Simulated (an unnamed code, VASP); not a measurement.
# ZnSe2 in VASP and in the unnamed code

```
Zn Se
1.0
     6.27326    0.00000    0.00000
     0.00000    6.27326    0.00000
     0.00000    0.00000    6.27326
Zn Se
4 8
Direct
  0.50000 0.50000 0.00000
  0.50000 0.00000 0.50000
  0.00000 0.50000 0.50000
  0.00000 0.00000 0.00000
  0.10881 0.89119 0.39119
  0.89119 0.39119 0.10881
  0.39119 0.10881 0.89119
  0.60881 0.60881 0.60881
  0.89119 0.10881 0.60881
  0.10881 0.60881 0.89119
  0.60881 0.89119 0.10881
  0.39119 0.39119 0.39119
```

Alike in both runs: task single point; functional r2SCAN; dispersion rVV10; k mesh 6 × 6 × 6; occupations fermi-dirac, width 0.03 eV; no spin polarisation.

|  | VASP | unnamed code |
| --- | --- | --- |
| version | VASP 6.6.1 | unnamed code |
| potentials or method | VASP PAW PBE potentials, release 64 (Zn, Se) | plane waves, PAW |
| plane-wave cutoff (eV) | 520 | 500 |
| valence electrons in the cell | 96 | 176 |

|  | VASP | unnamed code | unnamed code less VASP |
| --- | --- | --- | --- |
| gap on the k mesh at the Fermi level (eV) | 1.15 | 1.16 | +0.002 |
| pressure (GPa) | 0.2 | 0.0 | -0.26 |
| rms of the force components (eV/Å) | 0.004 | 0.002 | -0.0025 |

VASP's potentials were made for PBE, not for r2SCAN. Atom by atom the forces differ by 0.003 eV/Å (rms over components). VASP's potentials hold 96 valence electrons a cell and the unnamed code's 176, so a difference there can come from the potentials and not from the codes.

Cost of the runs:

- unnamed code: 35 s of wall time on 4 threads of an Arm Neoverse V1, started by `dft run input.yaml --threads 4 --pin off --max-ram 4608MiB --backend cpu --events-out ev --progress --plain --runs-dir out`.

Each run was timed once on a shared host, so it is rough. A time includes anything else that the run computed. The unnamed code was a development build. These times show the scale of the cost.
